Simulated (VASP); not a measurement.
# Ga16As16H (a cell with a defect) in VASP: a series of runs, part 2 of 3

VASP 6.6.1.

**3. Single point, LDA, collinear spin**

The input, INCAR:

```
PREC = Accurate
ENCUT = 400
EDIFF = 1E-6
ISMEAR = -1
SIGMA = 0.01
LREAL = Auto
LASPH = T
NELM = 200
ALGO = Normal
ISIF = 2
LWAVE = F
LCHARG = F
ISPIN = 2
MAGMOM = 0.02 0.01 0 0 0.01 0.02 0.01 0 0 0.01 0 0.01 0 0 0.01 0 0 0.01 0 0.01 0.01 0.08 0.01 0.01 0.04 0.02 0 0.01 0.01 0.01 0.02 0 0.25
LORBIT = 11
NUPDOWN = 1.0
NBANDS = 170
GGA_COMPAT = F
```

The input, KPOINTS:

```
Automatic mesh
0
Gamma
  1 1 1
  0.25 0.25 0.25
```

The input, POSCAR:

```
Ga16As16H
1.0
   -5.6649742000      5.6649742000     -5.6649742000
    5.6649742000      5.6649742000      5.6649742000
    5.6649742000     -5.6649742000     -5.6649742000
Ga As H
16 16 1
Direct
   -0.0035094600     -0.0055050700     -0.0075849400
    0.0013649000      0.2509395500      0.7477278600
    0.0038132700      0.4998920500      0.4983512000
   -0.0013754300      0.7504383800      0.2474382000
    0.2489162700     -0.0030802000      0.7455078300
    0.2515076700      0.2495154600      0.5024397500
    0.2501254900      0.5008083900      0.2474340100
    0.2524412900      0.7519791500     -0.0006916000
    0.5005782800      0.0001184600      0.4955932100
    0.5048290600      0.2660020600      0.2474525100
    0.5003251700      0.4983990800     -0.0017900200
    0.5010879400      0.7506640200      0.7471811600
    0.7476456600      0.0000166600      0.2474424700
    0.7528751100      0.2489839000     -0.0034753300
    0.7508433400      0.4988535400      0.7493750600
    0.7495435600      0.7476215900      0.4966621200
    0.0002021100     -0.0001976900      0.7461369000
    0.0000738100      0.2486125100      0.4968740400
   -0.0004670000      0.5008273700      0.2474349300
    0.0007771500      0.7486430100     -0.0021167000
    0.2503291400     -0.0018020600      0.4969937200
    0.2421920300      0.2467572500      0.2474186300
    0.2509985300      0.5006858100     -0.0020503500
    0.2516033700      0.7492815000      0.7481990000
    0.4994823700      0.0074040300      0.2474518600
    0.5014979300      0.2468055800     -0.0088727900
    0.5014967900      0.5011010600      0.7487300300
    0.5004807900      0.7501721700      0.4969414500
    0.7506498000     -0.0008050800     -0.0019808000
    0.7508560400      0.2485313400      0.7466954400
    0.7578326100      0.5031221900      0.5037618200
    0.7485419100      0.7498407600      0.2474323900
    0.4552935200      0.4277613900      0.2474641600
```

Potentials or basis: VASP PAW LDA potentials, release 64 (Ga_d, As, H).

The run is started by

```bash
$ cat potpaw_LDA.64/Ga_d/POTCAR potpaw_LDA.64/As/POTCAR potpaw_LDA.64/H/POTCAR > POTCAR
$ mpirun -np 1 vasp_std > vasp.out
```

OUTCAR:

```text
PREC = Accurate
   ENCUT = 400
   EDIFF = 1E-6
   ISMEAR = -1
   LREAL = Auto
   LASPH = T
   NELM = 200
   ISIF = 2
   ISPIN = 2
   LORBIT = 11
   NUPDOWN = 1.0

 ion  position               nearest neighbor table
   1  0.996  0.994  0.992-  20 2.44  29 2.45  17 2.45  22 2.46
   2  0.001  0.251  0.748-  30 2.45  18 2.45  23 2.45  17 2.46
   3  0.004  0.500  0.498-  31 2.44  24 2.44  18 2.45  19 2.45
   4  0.999  0.750  0.247-  21 2.45  20 2.45  32 2.45  19 2.45
   5  0.249  0.997  0.746-  21 2.45  26 2.45  24 2.45  17 2.45
   6  0.252  0.250  0.502-  21 2.44  18 2.45  27 2.45  22 2.46
   7  0.250  0.501  0.247-  23 2.45  28 2.45  19 2.46  22 2.47
   8  0.252  0.752  0.999-  24 2.45  20 2.45  25 2.46  23 2.46
   9  0.501  0.000  0.496-  30 2.45  21 2.45  25 2.46  28 2.46
  10  0.505  0.266  0.247-  33 1.81  31 2.45  26 2.45  22 2.52  25 2.52
  11  0.500  0.498  0.998-  32 2.45  26 2.45  23 2.45  27 2.46
  12  0.501  0.751  0.747-  24 2.45  29 2.45  28 2.45  27 2.46
  13  0.748  0.000  0.247-  29 2.45  18 2.45  32 2.46  25 2.46
  14  0.753  0.249  0.997-  26 2.44  30 2.44  29 2.45  19 2.45
  15  0.751  0.499  0.749-  20 2.45  31 2.45  30 2.45  27 2.45
  16  0.750  0.748  0.497-  32 2.45  31 2.45  28 2.45  17 2.46
[... 14 lines left out ...]
  31  0.758  0.503  0.504-   3 2.44  10 2.45  15 2.45  16 2.45
  32  0.749  0.750  0.247-  11 2.45  16 2.45   4 2.45  13 2.46
  33  0.455  0.428  0.247-  10 1.81

  LATTYP: Found a body centered cubic cell.
 ALAT       =    11.3299484000

  Lattice vectors:

 A1 = (  -5.6649742000,   5.6649742000,  -5.6649742000)
 A2 = (   5.6649742000,   5.6649742000,   5.6649742000)
 A3 = (   5.6649742000,  -5.6649742000,  -5.6649742000)

Analysis of symmetry for initial positions (statically):
=====================================================================
 Subroutine PRICEL returns:
 Original cell was already a primitive cell.

 Routine SETGRP: Setting up the symmetry group for a
 body centered cubic supercell.

 Subroutine GETGRP returns: Found  1 space group operations
 (whereof  1 operations were pure point group operations)
 out of a pool of 48 trial point group operations.

The static configuration has the point symmetry C_1 .

Analysis of symmetry for dynamics (positions and initial velocities):
=====================================================================
 Subroutine PRICEL returns:
 Original cell was already a primitive cell.

 Routine SETGRP: Setting up the symmetry group for a
 body centered cubic supercell.

 Subroutine GETGRP returns: Found  1 space group operations
 (whereof  1 operations were pure point group operations)
 out of a pool of 48 trial point group operations.

The dynamic configuration has the point symmetry C_1 .

Analysis of structural, dynamic, and magnetic symmetry:
=====================================================================
 Subroutine PRICEL returns:
 Original cell was already a primitive cell.

 Routine SETGRP: Setting up the symmetry group for a
 body centered cubic supercell.

 Subroutine GETGRP returns: Found  1 space group operations
 (whereof  1 operations were pure point group operations)
 out of a pool of 48 trial point group operations.

The overall configuration has the point symmetry C_1 .

 Subroutine INISYM returns: Found  1 space group operations
 (whereof  1 operations are pure point group operations),
 and found     1 'primitive' translations

----------------------------------------------------------------------------------------

[... 145 lines left out ...]
   ISMEAR =    -1;   SIGMA  =   0.01  broadening in eV -4-tet -1-fermi 0-gaus
   EFERMI_NEDOS =   21; number of points for ismear=-14 and -15
   IALGO  =     38    algorithm
   IMIX   =      4    mixing-type and parameters
     AMIX     =   0.40;   BMIX     =  1.00
     AMIX_MAG =   1.60;   BMIX_MAG =  1.00
  volume/ion in A,a.u.               =      22.04       148.71
  Fermi-wavevector in a.u.,A,eV,Ry     =   1.203620  2.274513 19.710786  1.448702
  Thomas-Fermi vector in A             =   2.339369
   LORBIT       =     11    0 simple, 1 ext, 2 COOP (PROOUT), +10 PAW based schemes
   GGA     = CA    functional components
   LHFCALC =     F    Hartree Fock is set to
   AEXX    =    0.0000 exact exchange contribution
   IVDW    =     0    specifies the selected vdW correction
   LEPSILON=     F    determine dielectric tensor
   LRPA    =     F    only Hartree local field effects (RPA)
 spin polarized calculation
  energy-cutoff  :      400.00
  volume of cell :      727.20
 maximum number of plane-waves:     13172
 NGX is ok and might be reduce to    64
   NGX = 31   NGY = 31   NGZ = 31

 number of electron     289.0000011 magnetization       1.0000051

 Free energy of the ion-electron system (eV)
  ---------------------------------------------------
  ext. energy  EPLUGINS =         0.00000000
  ---------------------------------------------------
  free energy    TOTEN  =      -153.09322696 eV

  energy without entropy =     -153.09322696  energy(sigma->0) =     -153.09322696

 E-fermi :   3.4033     XC(G=0):  -9.9008

 val. band max:        3.5464677693   @ k =   0.2500   0.2500   0.2500
 cond. band min:       3.9109425407   @ k =   0.2500   0.2500   0.2500
 fundamental gap:      0.3644747714
 Fermi energy:         3.8335991526

 spin component 1

 k-point     1 :       0.2500    0.2500    0.2500
  band No.  band energies     occupation
      1     -11.2634      1.00000
      2     -11.2542      1.00000
      3     -11.2509      1.00000
      4     -11.2475      1.00000
      5     -11.2470      1.00000
      6     -11.2430      1.00000
[... 148 lines left out ...]
    155       5.8566      0.00000
    156       5.8630      0.00000
 Fermi energy:         3.4032625766

 spin component 2

 k-point     1 :       0.2500    0.2500    0.2500
  band No.  band energies     occupation
      1     -11.2521      1.00000
      2     -11.2480      1.00000
      3     -11.2447      1.00000
      4     -11.2437      1.00000
      5     -11.2400      1.00000
      6     -11.2393      1.00000
[... 148 lines left out ...]
    155       5.8683      0.00000
    156       5.8777      0.00000
 [bands above 156 left out]

------------------------ aborting loop because EDIFF is reached ----------------------------------------

  FORCE on cell =-STRESS in cart. coord.  units (eV):
  Direction    XX          YY          ZZ          XY          YZ          ZX
  --------------------------------------------------------------------------------------
  -------------------------------------------------------------------------------------
  Total       -7.2213109     -7.5689047     -7.1895274     -0.8618883     -0.9117604     -0.6941629
  in kB      -15.9100969    -16.6759206    -15.8400709     -1.8989249     -2.0088038     -1.5293897
  external PRESSURE =     -16.1420295 kB  Pullay stress =       0.0000000 kB

 VOLUME and BASIS-vectors are now :
 -----------------------------------------------------------------------------
  energy-cutoff  :      400.00
  volume of cell :      727.20
      direct lattice vectors                 reciprocal lattice vectors
    -5.664974200  5.664974200 -5.664974200     0.000000000  0.088261655 -0.088261655
     5.664974200  5.664974200  5.664974200     0.088261655  0.088261655  0.000000000
     5.664974200 -5.664974200 -5.664974200     0.088261655  0.000000000 -0.088261655

 POSITION                                       TOTAL-FORCE (eV/Angst)
 -----------------------------------------------------------------------------------
      5.61070      5.65688     -5.63331         0.008632     -0.011823      0.005870
      5.64969     -2.80656     -2.82203        -0.002291     -0.005411      0.009316
      5.63342      0.03033     -0.01287         0.012706     -0.002025     -0.000867
     -0.00424      8.50667     -2.80770        -0.003750      0.004500     -0.005713
      8.46070      2.83435      0.01414        -0.004872      0.008420      0.004120
      2.83502     -0.00803     -2.85759         0.006171     -0.012751      0.009215
[... 25 lines left out ...]
      1.40906      7.08660     -1.39434        -0.003398     -0.018628     -0.004141
      1.24591      3.60061     -1.55785        -0.039805     -0.033291     -0.040609
 -----------------------------------------------------------------------------------
    total drift:                               -0.032827     -0.004534     -0.011626

  FREE ENERGIE OF THE ION-ELECTRON SYSTEM (eV)
  ---------------------------------------------------
  free  energy   TOTEN  =      -153.0932269619 eV

  energy  without entropy=     -153.0932269619  energy(sigma->0) =     -153.09322696

 total charge

# of ion       s       p       d       tot
------------------------------------------
    1        0.885   0.810   9.994  11.689
    2        0.882   0.811   9.994  11.688
    3        0.879   0.818   9.996  11.693
    4        0.880   0.811   9.995  11.686
    5        0.881   0.814   9.995  11.689
    6        0.885   0.810   9.994  11.689
[... 25 lines left out ...]
   32        1.207   1.612   0.030   2.848
   33        0.447   0.011   0.000   0.458
--------------------------------------------------
tot         33.846  38.743 160.413 233.001

 magnetization (x)

# of ion       s       p       d       tot
------------------------------------------
    1        0.005   0.014   0.002   0.022
    2        0.006   0.004   0.001   0.010
    3        0.002   0.002   0.001   0.004
    4        0.003   0.001   0.000   0.004
    5        0.003   0.004   0.001   0.007
    6        0.005   0.014   0.002   0.022
[... 25 lines left out ...]
   32        0.002   0.001   0.000   0.003
   33        0.145   0.001   0.000   0.146
--------------------------------------------------
tot          0.231   0.240   0.051   0.522
```

It took 8.8 min on 1 thread of Intel Xeon 8259CL, shared host; peak memory 0.53 GiB.

Results:

```yaml
Free_energy: -153.0932 eV
Pressure: -1.6 GPa
Largest_force: 0.085 eV/Å
Net_moment: 1.00 μB per cell
Site_moments: Ga +0.02, +0.01, +0.00 (each value once); As +0.00, +0.01, +0.10, +0.04, +0.02 (each value once); H +0.15 μB
Valence_electrons_inside_the_program's_atomic_spheres: Ga 11.69, 11.68, 11.70 (each value once); As 2.85, 2.82, 2.83 (each value once); H 0.46
```

Forces on the atoms (eV/Å):
```
Ga   0.009 -0.012  0.006
Ga  -0.002 -0.005  0.009
Ga   0.013 -0.002 -0.001
Ga  -0.004  0.004 -0.006
Ga  -0.005  0.008  0.004
Ga   0.006 -0.013  0.009
Ga  -0.015  0.020 -0.016
Ga   0.001 -0.001  0.013
Ga   0.013  0.000  0.001
Ga   0.047  0.053  0.047
Ga   0.010 -0.002 -0.006
Ga   0.011 -0.005 -0.003
Ga  -0.002  0.014 -0.004
Ga  -0.001 -0.002  0.011
Ga   0.003  0.009 -0.007
Ga  -0.004 -0.002  0.010
As  -0.005 -0.003  0.002
As  -0.001  0.004 -0.011
As  -0.003  0.001 -0.002
As  -0.001 -0.004  0.010
As   0.008 -0.003 -0.001
As   0.016  0.024  0.018
As   0.002 -0.003 -0.024
As  -0.011 -0.002  0.007
As  -0.032 -0.024 -0.027
As   0.029 -0.003  0.001
As  -0.002 -0.007 -0.004
As  -0.022 -0.003 -0.002
As  -0.012  0.002  0.003
As   0.003 -0.004 -0.010
As  -0.004  0.011  0.015
As  -0.003 -0.019 -0.004
H   -0.040 -0.033 -0.041
```

Caveat: the k points lie up to 0.78 Å⁻¹ apart; the total moment is fixed, so each spin has its own Fermi level and the state may be an excited one.

(Part 2 of 3 ends here.)
